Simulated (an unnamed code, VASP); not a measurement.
## KGe2: VASP beside the unnamed code

```xyz
6
Lattice="4.6409 0.0000 0.0000 0.0000 4.6409 0.0000 0.0000 0.0000 7.8000" Properties=species:S:1:pos:R:3 pbc="T T T"
K     0.0000    2.3204    5.1871
K     2.3204    0.0000    2.6129
Ge    0.0000    0.0000    0.0000
Ge    2.3204    2.3204    0.0000
Ge    0.0000    2.3204    1.4000
Ge    2.3204    0.0000    6.4000
```

Alike in both runs: functional PBE; k mesh 8 × 8 × 6; occupations gaussian, width 0.1 eV; no spin polarisation.

The unnamed code relaxed the structure, and its values are those at the end. VASP's run is a single point on that final structure, the one shown.

|  | VASP | unnamed code |
| --- | --- | --- |
| version | VASP 6.6.1 | unnamed code |
| potentials or method | VASP PAW PBE potentials, release 64 (K_sv, Ge_d) | scalar-relativistic, plane waves, PAW |
| plane-wave cutoff (eV) | 520 | 420 |
| valence electrons in the cell | 74 | 74 |

```tsv
	VASP	unnamed code	unnamed code less VASP
gap on the k mesh at the Fermi level (eV)	none	none	-
pressure (GPa)	0.0	0.0	-0.02
rms of the force components (eV/Å)	0.003	0.001	-0.0023
```

A gap of «none» marks a metal or a gap that the smearing closes.

How long it took:

- unnamed code: 73 s of wall time on 1 thread of an Intel Xeon 6975P-C (Granite Rapids), started by `dft run input.yaml --threads 1 --pin off --max-ram 2560MiB --backend cpu --events-out ev --progress --plain --runs-dir out`.

Each time is that of a single run on a host shared with other jobs, which can slow it. The unnamed code's time covers its whole relaxation, of 5 steps. The unnamed code was a development build.
